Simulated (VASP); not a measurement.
Here is a VASP 6.6.1 calculation.

INCAR

```
SYSTEM = SiW7
  PREC = Accurate
  ENCUT = 500
  EDIFF = 1E-6
  ISMEAR = 0
  SIGMA = 0.2
  LREAL = .FALSE.
  LASPH = .TRUE.
  NELM = 120
  ALGO = Normal
  ISIF = 2
  LWAVE = .FALSE.
  LCHARG = .FALSE.
  GGA = PE
  NBANDS = 61
  GGA_COMPAT = .FALSE.
```

The input KPOINTS:

```
regular mesh
0
G
  3 3 3
  0 0 0
```

POSCAR

```
SiW7
1.0
    5.5236313739      0.0000000000      0.0000000000
   -2.7618156870      4.7836050910      0.0000000000
    0.0000000000      0.0000000000      4.8455496764
Si W
1 7
Direct
    0.6666666667      0.3333333333      0.0000000000
    0.1698673811      0.3397347621      0.0000000000
    0.1698673811      0.8301326189      0.0000000000
    0.6602652379      0.8301326189      0.0000000000
    0.9969629268      0.4984814634      0.5000000000
    0.5015185366      0.4984814634      0.5000000000
    0.5015185366      0.0030370732      0.5000000000
    0.0000000000      0.0000000000      0.5000000000
```

Potentials or basis: VASP PAW PBE potentials, release 64 (Si, W_sv).

The run is started by

```sh
$ cat potpaw_PBE.64/Si/POTCAR potpaw_PBE.64/W_sv/POTCAR > POTCAR
$ mpirun -np 1 vasp_std > vasp.out
```

**Question.** What does it give for the pressure?

**Answer.** 0.2 GPa.

**Question.** Estimate the band gap on the k mesh.

**Answer.** Zero (bands 51 and 52 overlap by 0.98 eV).

Stress tensor (GPa, compression positive):
```
0.28 0.00 0.00
0.00 0.28 0.00
0.00 0.00 0.11
```

Caveat: the k points lie up to 0.44 Å⁻¹ apart, too coarse for converged energies and pressures of a metal; spin-orbit coupling is left out, which moves the levels of the heavy elements.

Cost: the PBE single point behind this (8 atoms in its input) needed 64 s on one MPI rank of Intel Xeon 8481C. The host was shared with other jobs, which can slow a run.
